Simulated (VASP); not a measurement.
# ZrSi15C15 (a cell with a defect): single point with PBE

ZrSi15C15 (a cell with a defect):

```xyz
31
Lattice="-4.3797 4.3797 -4.3797 4.3797 4.3797 4.3797 4.3797 -4.3797 -4.3797" Properties=species:S:1:pos:R:3 pbc="T T T"
Si    3.2794   -3.2570   -3.2767
Si    3.3160   -1.1738   -1.0434
Si    3.2890    1.1140    1.1187
Si    3.2619    3.2786    3.3076
Si    1.0419   -1.1783   -3.3192
Si    1.0531    3.2742    1.1097
Si    5.4456    1.1062   -1.0634
Si   -1.1168    1.1144   -3.2873
Si   -1.1067    3.2736   -1.0517
Si    3.5219    1.3366   -3.5204
Si    3.2908    3.3048   -1.0500
Si   -3.3058    3.2776   -3.2601
Si    1.0652    1.1068   -5.4441
Si    1.0523    3.3044   -3.2896
Si    1.0751    5.4862   -1.0730
Zr    1.1815    0.9939   -1.1784
C     4.3524   -2.1839   -2.1701
C     4.3423    0.0403   -0.0126
C     4.3776    2.1894    2.2414
C     2.1734   -2.1850   -4.3514
C    -0.1040   -0.0714    0.1064
C     2.2586    2.2849    0.1104
C     2.1596    4.3965    2.2119
C     0.0147    0.0403   -4.3408
C    -0.1072    2.2842   -2.2578
C    -0.0082    4.3578    0.0101
C     4.3691    2.1945   -2.1182
C    -2.2395    2.1891   -4.3755
C    -2.2100    4.3959   -2.1575
C     2.1209    2.1951   -4.3686
C     2.1712    4.3902   -2.1694
```

```yaml
Program: VASP 6.6.1
Task: single point
Functional: PBE
Potentials_or_basis: VASP PAW PBE potentials, release 64 (Si, Zr_sv, C)
Cutoff: 520 eV
k_mesh: 1 × 1 × 1
Occupations: fermi-dirac, width 0.01 eV
Spin: no spin polarisation
```

The pressure is 4.7 GPa, the largest force is 0.019 eV/Å and the band gap on the k mesh is 0.73 eV.

Forces on the atoms (eV/Å):
```
Si  -0.002  0.005  0.003
Si   0.005 -0.010  0.004
Si  -0.006  0.007 -0.003
Si   0.017  0.007  0.007
Si  -0.011 -0.008  0.006
Si  -0.009 -0.006 -0.005
Si  -0.010  0.008  0.004
Si   0.010  0.002  0.006
Si   0.003 -0.005  0.005
Si   0.014  0.012 -0.005
Si  -0.004 -0.015  0.001
Si  -0.010  0.007 -0.004
Si  -0.004  0.002  0.007
Si  -0.002 -0.011  0.004
Si  -0.010  0.005  0.006
Zr   0.006 -0.006 -0.008
C    0.008 -0.004 -0.013
C    0.002  0.003  0.003
C   -0.001 -0.001 -0.001
C    0.011 -0.006 -0.010
C   -0.006 -0.014  0.001
C    0.015  0.007  0.009
C    0.000 -0.006 -0.011
C   -0.006  0.008 -0.001
C   -0.012  0.011 -0.008
C   -0.002 -0.005  0.001
C    0.005  0.004  0.003
C    0.004  0.004 -0.003
C    0.006 -0.005 -0.002
C   -0.013  0.003  0.007
C    0.005  0.004 -0.005
```

Stress tensor (GPa, compression positive):
```
 4.42 -0.20 -1.72
-0.20  5.18  0.21
-1.72  0.21  4.43
```

Levels at points of the mesh, in eV from the valence-band top:
| k point | band 62 | band 63 | band 64 | band 65 | band 66 | band 67 | band 68 | band 69 | band 70 | band 71 |
| --- | --- | --- | --- | --- | --- | --- | --- | --- | --- | --- |
| (0.00, 0.00, 0.00) | -1.80 | -1.31 | -1.28 | -1.08 | 0.00 | 0.73 | 0.75 | 1.17 | 1.47 | 1.98 |

Wall time 61 s on 1 thread of AMD EPYC 7R43 64-Core Processor (Zen 3), with other jobs on the host, peak memory 0.36 GiB.

Caveat: the k points lie up to 1.01 Å⁻¹ apart.
